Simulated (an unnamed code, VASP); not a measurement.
## CaF2 in VASP and in the unnamed code

```
Ca F
1.0
     0.00000    2.84050    2.51275
     2.84050    0.00000    2.51275
     2.84050    2.84050    0.00000
Ca F
1 2
Direct
  0.00000 0.00000 0.00000
  0.25000 0.25000 0.25000
  0.75000 0.75000 0.75000
```

Change from the starting cell: strain +0.040 along x and y, -0.080 along z, atoms carried along.

Alike in both runs: task single point; functional PBE; k mesh 8 × 8 × 8; occupations gaussian, width 0.05 eV; no spin polarisation.

|  | VASP | unnamed code |
| --- | --- | --- |
| version | VASP 6.6.1 | unnamed code |
| potentials or method | VASP PAW PBE potentials, release 64 (Ca_sv, F), cutoff 600 eV | scalar-relativistic, plane waves, PAW |
| valence electrons in the cell | 24 | 24 |

```tsv
	VASP	unnamed code	unnamed code less VASP
gap on the k mesh at the Fermi level (eV)	6.49	6.52	+0.020
least direct gap on the mesh (eV)	6.66	6.68	+0.021
pressure (GPa)	3.0	2.7	-0.23
traceless stress, the component that is largest in VASP (GPa)	9.88	9.95	+0.069
```

How long it took:

- unnamed code: 3.4 s of wall time on 1 thread (processor not recorded), started by `dft run input.yaml --threads 1 --pin off --max-ram 1228MiB --backend cpu --events-out ev --progress --plain --runs-dir out`.

Each time is that of a single run on a host shared with other jobs, which can slow it. A time includes anything else that the run computed. The unnamed code was a development build.
